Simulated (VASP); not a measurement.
# WI (F-43m) in VASP: further runs

WI is run at these levels: r2SCAN; tasks: single point.

All numbers are computed with VASP 6.6.1; they aren't measurements. Logs are shortened: lines on timing, memory, paths and dates and some standing lists are left out, and cuts for length are marked.

## (1) The cell of the first run

It takes space group F-43m (No. 216, cubic). Conventional cell: a = 6.359 Å, b = 6.359 Å, c = 6.359 Å, α = 90.00°, β = 90.00°, γ = 90.00°. Within 3.6 Å of W (site symmetry -43m) lie 4 I at 2.75 Å. I (site symmetry -43m) has 4 W at 2.75 Å within 3.6 Å.

## (2) Single point, r2SCAN

Contents of POSCAR:

```
WI
1.0
    0.0000000000      3.1794001900      3.1794001900
    3.1794001900      0.0000000000      3.1794001900
    3.1794001900      3.1794001900      0.0000000000
W I
1 1
Direct
    0.0000000000      0.0000000000      0.0000000000
    0.2500000000      0.2500000000      0.2500000000
```

Contents of INCAR.step1:

```
ALGO = Normal
EDIFF = 1E-5
ENCUT = 550
GGA = PE
GGA_COMPAT = False
ISMEAR = -1
LASPH = True
LCHARG = False
LREAL = False
LWAVE = True
NBANDS = 18
NELM = 120
PREC = Accurate
SIGMA = 0.1
```

Contents of INCAR.step2:

```
ALGO = Normal
EDIFF = 1E-6
ENCUT = 550
GGA_COMPAT = False
ISIF = 2
ISMEAR = -1
ISTART = 1
LASPH = True
LCHARG = False
LMIXTAU = True
LREAL = False
LWAVE = False
METAGGA = R2SCAN
NBANDS = 18
NELM = 120
PREC = Accurate
SIGMA = 0.1
```

Contents of KPOINTS:

```
k-points
0
Gamma
  5 5 5
```

Potentials or basis: VASP PAW PBE potentials, release 64 (W_sv, I).

Started as:

```bash
> cat potpaw_PBE.64/W_sv/POTCAR potpaw_PBE.64/I/POTCAR > POTCAR
> cp INCAR.step1 INCAR
> mpirun -np 1 vasp_std > vasp.out
> cp INCAR.step2 INCAR
> mpirun -np 1 vasp_std > vasp.out
```

OUTCAR:

```text
EDIFF = 1E-6
   ENCUT = 550
   ISIF = 2
   ISMEAR = -1
   ISTART = 1
   LASPH = True
   LREAL = False
   METAGGA = R2SCAN
   NELM = 120
   PREC = Accurate

 ion  position               nearest neighbor table
   1  0.000  0.000  0.000-   2 2.75   2 2.75   2 2.75   2 2.75
   2  0.250  0.250  0.250-   1 2.75   1 2.75   1 2.75   1 2.75

  LATTYP: Found a face centered cubic cell.
 ALAT       =     6.3588003800

  Lattice vectors:

 A1 = (   0.0000000000,   3.1794001900,   3.1794001900)
 A2 = (   3.1794001900,   0.0000000000,   3.1794001900)
 A3 = (   3.1794001900,   3.1794001900,   0.0000000000)

Analysis of symmetry for initial positions (statically):
=====================================================================
 Subroutine PRICEL returns:
 Original cell was already a primitive cell.

 Routine SETGRP: Setting up the symmetry group for a
 face centered cubic supercell.

 Subroutine GETGRP returns: Found 24 space group operations
 (whereof 24 operations were pure point group operations)
 out of a pool of 48 trial point group operations.

The static configuration has the point symmetry T_d .

Analysis of symmetry for dynamics (positions and initial velocities):
=====================================================================
 Subroutine PRICEL returns:
 Original cell was already a primitive cell.

 Routine SETGRP: Setting up the symmetry group for a
 face centered cubic supercell.

 Subroutine GETGRP returns: Found 24 space group operations
 (whereof 24 operations were pure point group operations)
 out of a pool of 48 trial point group operations.

The dynamic configuration has the point symmetry T_d .

 Subroutine INISYM returns: Found 24 space group operations
 (whereof 24 operations are pure point group operations),
 and found     1 'primitive' translations

----------------------------------------------------------------------------------------

                                     Primitive cell

  volume of cell :      64.2785

  direct lattice vectors                    reciprocal lattice vectors
     0.000000000  3.179400190  3.179400190    -0.157262367  0.157262367  0.157262367
     3.179400190  0.000000000  3.179400190     0.157262367 -0.157262367  0.157262367
     3.179400190  3.179400190  0.000000000     0.157262367  0.157262367 -0.157262367

  length of vectors
     4.496350869  4.496350869  4.496350869     0.272386410  0.272386410  0.272386410

  position of ions in fractional coordinates (direct lattice)
     0.000000000  0.000000000  0.000000000
     0.250000000  0.250000000  0.250000000

  ion indices of the primitive-cell ions
   primitive index   ion index
                 1           1
                 2           2

----------------------------------------------------------------------------------------

 KPOINTS: k-points

Automatic generation of k-mesh.
 Grid dimensions read from file:
 generate k-points for:    5    5    5

 Generating k-lattice:

  Cartesian coordinates                     Fractional coordinates (reciprocal lattice)
    -0.031452473  0.031452473  0.031452473     0.200000000  0.000000000  0.000000000
     0.031452473 -0.031452473  0.031452473     0.000000000  0.200000000  0.000000000
     0.031452473  0.031452473 -0.031452473     0.000000000  0.000000000  0.200000000

  Length of vectors
     0.054477282  0.054477282  0.054477282

  Shift w.r.t. Gamma in fractional coordinates (k-lattice)
     0.000000000  0.000000000  0.000000000

 Subroutine IBZKPT returns following result:
 ===========================================

 Found     10 irreducible k-points:

 Following reciprocal coordinates:
            Coordinates               Weight
  0.000000  0.000000  0.000000      1.000000
  0.200000  0.000000  0.000000      8.000000
  0.400000  0.000000  0.000000      8.000000
  0.200000  0.200000  0.000000      6.000000
  0.400000  0.200000  0.000000     24.000000
 -0.400000  0.200000  0.000000     24.000000
 -0.200000  0.200000  0.000000     12.000000
  0.400000  0.400000  0.000000      6.000000
 -0.400000  0.400000  0.000000     12.000000
 -0.400000  0.400000  0.200000     24.000000
   k-points           NKPTS =     10   k-points in BZ     NKDIM =     10   number of bands    NBANDS=     18
   number of dos      NEDOS =    301   number of ions     NIONS =      2
   total plane-waves  NPLWV =  46656
   dimension x,y,z NGX =    36 NGY =   36 NGZ =   36
   dimension x,y,z NGXF=    72 NGYF=   72 NGZF=   72
   ions per type =               1   1
   NGX,Y,Z   is equivalent  to a cutoff of  13.31, 13.31, 13.31 a.u.
   NGXF,Y,Z  is equivalent  to a cutoff of  26.62, 26.62, 26.62 a.u.
 SYSTEM =  unknown system
   PREC   = accura    normal or accurate (medium, high low for compatibility)
   ISTART =      1    job   : 0-new  1-cont  2-samecut
   ICHARG =      0    charge: 1-file 2-atom 10-const
   ISPIN  =      1    spin polarized calculation?
   LNONCOLLINEAR =      F non collinear calculations
   LSORBIT =      F    spin-orbit coupling
   LASPH  =      T    aspherical Exc in radial PAW
   ENCUT  =  550.0 eV  40.42 Ry    6.36 a.u.   8.60  8.60  8.60*2*pi/ulx,y,z
   NELM   =    120;   NELMIN=  2; NELMDL=  0     # of ELM steps
   EDIFF  = 0.1E-05   stopping-criterion for ELM
   LREAL  =      F    real-space projection
   EDIFFG = 0.1E-04   stopping-criterion for IOM
   NSW    =      0    number of steps for IOM
   IBRION =     -1    ionic relax: 0-MD 1-quasi-New 2-CG
   NFREE  =      0    steps in history (QN), initial steepest desc. (CG)
   ISIF   =      2    stress and relaxation
   ISYM   =      2    0-nonsym 1-usesym 2-fastsym
   POTIM  = 0.5000    time-step for ionic-motion
   TEBEG  =    0.0;   TEEND  =   0.0 temperature during run
   PSTRESS=    0.0 pullay stress
   NELECT =      21.0000    total number of electrons
   NUPDOWN=      -1.0000    fix difference up-down
   EMIN   =  10.00;   EMAX   =-10.00  energy-range for DOS
   EFERMI =   0.00;   METHOD = LEGACY
   ISMEAR =    -1;   SIGMA  =   0.10  broadening in eV -4-tet -1-fermi 0-gaus
   EFERMI_NEDOS =   21; number of points for ismear=-14 and -15
   IALGO  =     38    algorithm
   IMIX   =      4    mixing-type and parameters
     AMIX     =   0.40;   BMIX     =  1.00
     AMIX_MAG =   1.60;   BMIX_MAG =  1.00
  volume/ion in A,a.u.               =      32.14       216.89
  Fermi-wavevector in a.u.,A,eV,Ry     =   1.127525  2.130713 17.297249  1.271312
  Thomas-Fermi vector in A             =   2.264211
   LORBIT       =      0    0 simple, 1 ext, 2 COOP (PROOUT), +10 PAW based schemes
   METAGGA = R2SCAN    functional components
   LHFCALC =     F    Hartree Fock is set to
   AEXX    =    0.0000 exact exchange contribution
   IVDW    =     0    specifies the selected vdW correction
   LEPSILON=     F    determine dielectric tensor
   LRPA    =     F    only Hartree local field effects (RPA)
 non-spin polarized calculation
  energy-cutoff  :      550.00
  volume of cell :       64.28
 maximum number of plane-waves:      1901
 NGX is ok and might be reduce to    36

 number of electron      21.0000000 magnetization

 Free energy of the ion-electron system (eV)
  ---------------------------------------------------
  ext. energy  EPLUGINS =         0.00000000
  ---------------------------------------------------
  free energy    TOTEN  =       -71.27218371 eV

  energy without entropy =      -71.17215017  energy(sigma->0) =      -71.22216694

 E-fermi :   5.6035     XC(G=0):  -9.8827

 val. band max:        5.5659043659   @ k =   0.4000   0.4000   0.0000
 cond. band min:       5.6128533200   @ k =   0.4000   0.0000   0.0000
 fundamental gap:      0.0469489541
 Fermi energy:         5.6034611643

 k-point     1 :       0.0000    0.0000    0.0000
  band No.  band energies     occupation
      1     -70.0893      2.00000
      2     -33.7138      2.00000
      3     -33.7138      2.00000
      4     -33.7138      2.00000
      5     -10.2845      2.00000
      6       0.0940      2.00000
[... 10 lines left out ...]
     17      10.5978      0.00000
     18      14.1806      0.00000

 k-point     2 :       0.2000    0.0000    0.0000
  band No.  band energies     occupation
      1     -70.0893      2.00000
      2     -33.7180      2.00000
      3     -33.7145      2.00000
      4     -33.7145      2.00000
      5     -10.1411      2.00000
      6      -0.4258      2.00000
[... 10 lines left out ...]
     17      11.0900      0.00000
     18      14.6780      0.00000

 k-point     3 :       0.4000    0.0000    0.0000
  band No.  band energies     occupation
      1     -70.0892      2.00000
      2     -33.7249      2.00000
      3     -33.7155      2.00000
      4     -33.7155      2.00000
      5      -9.8956      2.00000
      6      -1.0488      2.00000
[... 10 lines left out ...]
     17      11.9747      0.00000
     18      14.1800      0.00000

 k-point     4 :       0.2000    0.2000    0.0000
  band No.  band energies     occupation
      1     -70.0893      2.00000
      2     -33.7182      2.00000
      3     -33.7153      2.00000
      4     -33.7153      2.00000
      5     -10.0930      2.00000
      6      -0.5599      2.00000
[... 10 lines left out ...]
     17      11.7067      0.00000
     18      13.8694      0.00000

 k-point     5 :       0.4000    0.2000    0.0000
  band No.  band energies     occupation
      1     -70.0892      2.00000
      2     -33.7234      2.00000
      3     -33.7168      2.00000
      4     -33.7164      2.00000
      5      -9.8790      2.00000
      6      -0.9662      2.00000
[... 10 lines left out ...]
     17      12.4714      0.00000
     18      14.5888      0.00000

 k-point     6 :      -0.4000    0.2000    0.0000
  band No.  band energies     occupation
      1     -70.0891      2.00000
      2     -33.7252      2.00000
      3     -33.7181      2.00000
      4     -33.7162      2.00000
      5      -9.7935      2.00000
      6      -0.9669      2.00000
[... 10 lines left out ...]
     17      12.5958      0.00000
     18      14.5415      0.00000

 k-point     7 :      -0.2000    0.2000    0.0000
  band No.  band energies     occupation
      1     -70.0892      2.00000
      2     -33.7217      2.00000
      3     -33.7169      2.00000
      4     -33.7150      2.00000
      5      -9.9614      2.00000
      6      -0.7534      2.00000
[... 10 lines left out ...]
     17      11.4756      0.00000
     18      14.9866      0.00000

 k-point     8 :       0.4000    0.4000    0.0000
  band No.  band energies     occupation
      1     -70.0891      2.00000
      2     -33.7253      2.00000
      3     -33.7177      2.00000
      4     -33.7177      2.00000
      5      -9.7635      2.00000
      6      -1.2828      2.00000
[... 10 lines left out ...]
     17      14.1334      0.00000
     18      14.1334      0.00000

 k-point     9 :      -0.4000    0.4000    0.0000
  band No.  band energies     occupation
      1     -70.0891      2.00000
      2     -33.7257      2.00000
      3     -33.7192      2.00000
      4     -33.7176      2.00000
      5      -9.7100      2.00000
      6      -1.1626      2.00000
[... 10 lines left out ...]
     17      13.1524      0.00000
     18      14.3410      0.00000

 k-point    10 :      -0.4000    0.4000    0.2000
  band No.  band energies     occupation
      1     -70.0891      2.00000
      2     -33.7249      2.00000
      3     -33.7191      2.00000
      4     -33.7174      2.00000
      5      -9.7427      2.00000
      6      -0.9512      2.00000
[... 10 lines left out ...]
     17      13.4232      0.00000
     18      14.8182      0.00000

------------------------ aborting loop because EDIFF is reached ----------------------------------------

  FORCE on cell =-STRESS in cart. coord.  units (eV):
  Direction    XX          YY          ZZ          XY          YZ          ZX
  --------------------------------------------------------------------------------------
  -------------------------------------------------------------------------------------
  Total       -4.2496908     -4.2496908     -4.2496908      0.0000000      0.0000000      0.0000000
  in kB     -105.9259417   -105.9259417   -105.9259417      0.0000000      0.0000000      0.0000000
  external PRESSURE =    -105.9259417 kB  Pullay stress =       0.0000000 kB

 VOLUME and BASIS-vectors are now :
 -----------------------------------------------------------------------------
  energy-cutoff  :      550.00
  volume of cell :       64.28
      direct lattice vectors                 reciprocal lattice vectors
     0.000000000  3.179400190  3.179400190    -0.157262367  0.157262367  0.157262367
     3.179400190  0.000000000  3.179400190     0.157262367 -0.157262367  0.157262367
     3.179400190  3.179400190  0.000000000     0.157262367  0.157262367 -0.157262367

 POSITION                                       TOTAL-FORCE (eV/Angst)
 -----------------------------------------------------------------------------------
      0.00000      0.00000      0.00000         0.000000      0.000000      0.000000
      1.58970      1.58970      1.58970        -0.000000     -0.000000     -0.000000
 -----------------------------------------------------------------------------------
    total drift:                                0.000000      0.000000      0.000000

  FREE ENERGIE OF THE ION-ELECTRON SYSTEM (eV)
  ---------------------------------------------------
  free  energy   TOTEN  =       -71.2721837141 eV

  energy  without entropy=      -71.1721501723  energy(sigma->0) =      -71.22216694
```

Run time: 55 s. Hardware: 1 thread of Intel Xeon (Emerald Rapids), shared host; peak memory 0.21 GiB.

What came out:

| Quantity | Value |
| --- | --- |
| Free energy | -71.2722 eV |
| Pressure | -10.6 GPa |
| Band gap on the k mesh | zero (an odd number of electrons rules out a gap without spin polarisation) |

Levels at points of the mesh, in eV from the Fermi level:
```tsv
k point	band 8	band 9	band 10	band 11	band 12	band 13
(0.00, 0.00, 0.00)	-5.51	-0.58	-0.58	-0.13	3.09	3.09
```

Caveat: the cell stands under tension; the PAW data sets were made with another functional, which shifts forces and pressure a little; spin-orbit coupling is left out, which moves the levels of the heavy elements; an odd number of electrons without spin polarisation forces a metal; a magnetic or distorted state may lie lower.

## (3) Single point, r2SCAN

POSCAR is that of step 2.

Contents of INCAR.step1:

```
SYSTEM = WI
PREC = Accurate
ENCUT = 550
ISMEAR = -1
SIGMA = 0.1
LREAL = .FALSE.
LASPH = .TRUE.
NELM = 120
NBANDS = 18
GGA = PE
ALGO = Normal
EDIFF = 1E-5
LWAVE = .TRUE.
LCHARG = .FALSE.
GGA_COMPAT = .FALSE.
```

Contents of INCAR.step2:

```
SYSTEM = WI
PREC = Accurate
ENCUT = 550
EDIFF = 1E-6
ISMEAR = -1
SIGMA = 0.1
LREAL = .FALSE.
LASPH = .TRUE.
NELM = 120
ALGO = Normal
ISIF = 2
LWAVE = .FALSE.
LCHARG = .FALSE.
METAGGA = R2SCAN
LMIXTAU = .TRUE.
NBANDS = 18
ISTART = 1
GGA_COMPAT = .FALSE.
```

Contents of KPOINTS:

```
regular mesh
0
G
  5 5 5
  0 0 0
```

Potentials or basis: VASP PAW PBE potentials, release 64 (W_sv, I).

Started as:

```bash
> cat potpaw_PBE.64/W_sv/POTCAR potpaw_PBE.64/I/POTCAR > POTCAR
> cp INCAR.step1 INCAR
> mpirun -np 1 vasp_std > vasp.out
> cp INCAR.step2 INCAR
> mpirun -np 1 vasp_std > vasp.out
```

Wall time 54 s (1 thread of Intel Xeon 8481C, shared host); peak memory 0.21 GiB.

It converged, with:

```yaml
Free_energy: -71.2722 eV
Pressure: -10.6 GPa
Band_gap_on_the_k_mesh: zero (an odd number of electrons rules out a gap without spin polarisation)
```

Levels at points of the mesh, in eV from the Fermi level:
```csv
k point,band 6,band 7,band 8,band 9,band 10,band 11,band 12,band 13,band 14,band 15
"(0.00, 0.00, 0.00)",-5.51,-5.51,-5.51,-0.58,-0.58,-0.13,3.09,3.09,3.09,4.99
```

Caveat: the cell stands under tension; the PAW data sets were made with another functional, which shifts forces and pressure a little; spin-orbit coupling is left out, which moves the levels of the heavy elements; an odd number of electrons without spin polarisation forces a metal; a magnetic or distorted state may lie lower.

## (4) Single point, r2SCAN

POSCAR is that of step 3.

Contents of INCAR.step1:

```
SYSTEM = WI
  PREC = Accurate
  ENCUT = 550
  ISMEAR = 1
  SIGMA = 0.05
  LREAL = .FALSE.
  LASPH = .TRUE.
  NELM = 120
  NBANDS = 18
  GGA = PE
  ALGO = Normal
  EDIFF = 1E-5
  LWAVE = .TRUE.
  LCHARG = .FALSE.
  GGA_COMPAT = .FALSE.
```

Contents of INCAR.step2:

```
SYSTEM = WI
  PREC = Accurate
  ENCUT = 550
  EDIFF = 1E-6
  ISMEAR = 1
  SIGMA = 0.05
  LREAL = .FALSE.
  LASPH = .TRUE.
  NELM = 120
  ALGO = Normal
  ISIF = 2
  LWAVE = .FALSE.
  LCHARG = .FALSE.
  METAGGA = R2SCAN
  LMIXTAU = .TRUE.
  NBANDS = 18
  ISTART = 1
  GGA_COMPAT = .FALSE.
```

KPOINTS is that of step 3.

Started as:

```bash
> cat potpaw_PBE.64/W_sv/POTCAR potpaw_PBE.64/I/POTCAR > POTCAR
> cp INCAR.step1 INCAR
> mpirun -np 1 vasp_std > vasp.out
> cp INCAR.step2 INCAR
> mpirun -np 1 vasp_std > vasp.out
```

Wall time 40 s (1 thread of Intel Xeon 8481C, shared host); peak memory 0.22 GiB.

The run converged. Its results:

```
Free energy            : -71.2245 eV
Pressure               : -10.5 GPa
Band gap on the k mesh : zero (an odd number of electrons rules out a gap without spin polarisation)
```

Levels at points of the mesh, in eV from the Fermi level:
| k point | band 7 | band 8 | band 9 | band 10 | band 11 | band 12 | band 13 | band 14 |
| --- | --- | --- | --- | --- | --- | --- | --- | --- |
| (0.00, 0.00, 0.00) | -5.44 | -5.44 | -0.52 | -0.52 | -0.06 | 3.17 | 3.17 | 3.17 |

Caveat: the cell stands under tension; the PAW data sets were made with another functional, which shifts forces and pressure a little; spin-orbit coupling is left out, which moves the levels of the heavy elements; an odd number of electrons without spin polarisation forces a metal; a magnetic or distorted state may lie lower.

## (5) Single point, r2SCAN

POSCAR is that of step 4.

Contents of INCAR.step1:

```
  PREC = Accurate
  ENCUT = 550
  ISMEAR = -4
  SIGMA = 0.1
  LREAL = F
  LASPH = T
  NELM = 120
  NBANDS = 18
  GGA = PE
  ALGO = Normal
  EDIFF = 1E-5
  LWAVE = T
  LCHARG = F
  GGA_COMPAT = F
```

Contents of INCAR.step2:

```
  PREC = Accurate
  ENCUT = 550
  EDIFF = 1E-6
  ISMEAR = -4
  SIGMA = 0.1
  LREAL = F
  LASPH = T
  NELM = 120
  ALGO = Normal
  ISIF = 2
  LWAVE = F
  LCHARG = F
  METAGGA = R2SCAN
  LMIXTAU = T
  NBANDS = 18
  ISTART = 1
  GGA_COMPAT = F
```

Contents of KPOINTS:

```
regular mesh
0
Gamma
  5 5 5
```

Started as:

```bash
> cat potpaw_PBE.64/W_sv/POTCAR potpaw_PBE.64/I/POTCAR > POTCAR
> cp INCAR.step1 INCAR
> mpirun -np 1 vasp_std > vasp.out
> cp INCAR.step2 INCAR
> mpirun -np 1 vasp_std > vasp.out
```

It took 38 s on 1 thread of Intel Xeon 8481C, shared host; peak memory 0.21 GiB.

Results (log left out):

```
Free energy            : -71.1846 eV
Pressure               : -10.7 GPa
Band gap on the k mesh : zero (an odd number of electrons rules out a gap without spin polarisation)
```

Levels at points of the mesh, in eV from the Fermi level:
| k point | band 6 | band 7 | band 8 | band 9 | band 10 | band 11 | band 12 | band 13 | band 14 | band 15 |
| --- | --- | --- | --- | --- | --- | --- | --- | --- | --- | --- |
| (0.00, 0.00, 0.00) | -5.47 | -5.47 | -5.47 | -0.54 | -0.54 | -0.09 | 3.13 | 3.13 | 3.13 | 5.03 |

Caveat: the cell stands under tension; the PAW data sets were made with another functional, which shifts forces and pressure a little; spin-orbit coupling is left out, which moves the levels of the heavy elements; an odd number of electrons without spin polarisation forces a metal; a magnetic or distorted state may lie lower; tetrahedron occupations give inexact forces and stress in metals.

## (6) The runs side by side

```tsv
smearing	gap on the mesh (eV)	pressure (GPa)
fermi-dirac 0.1 eV	none	-10.6
methfessel-paxton 0.05 eV	none	-10.5
tetrahedron	none	-10.7
```

Alike in all rows: task single point; level r2SCAN; potentials or basis VASP PAW PBE potentials, release 64 (W_sv, I); no spin polarisation; cell as given; k mesh 5 × 5 × 5; cutoff (eV) 550.

Caveats: the cell stands under tension; the PAW data sets were made with another functional, which shifts forces and pressure a little; spin-orbit coupling is left out, which moves the levels of the heavy elements; an odd number of electrons without spin polarisation forces a metal; a magnetic or distorted state may lie lower; tetrahedron occupations give inexact forces and stress in metals (at least some runs).

Absolute energies hang on the potentials; compare differences alone.

The gap in the log of VASP goes by the Fermi energy; the results here count the filled bands.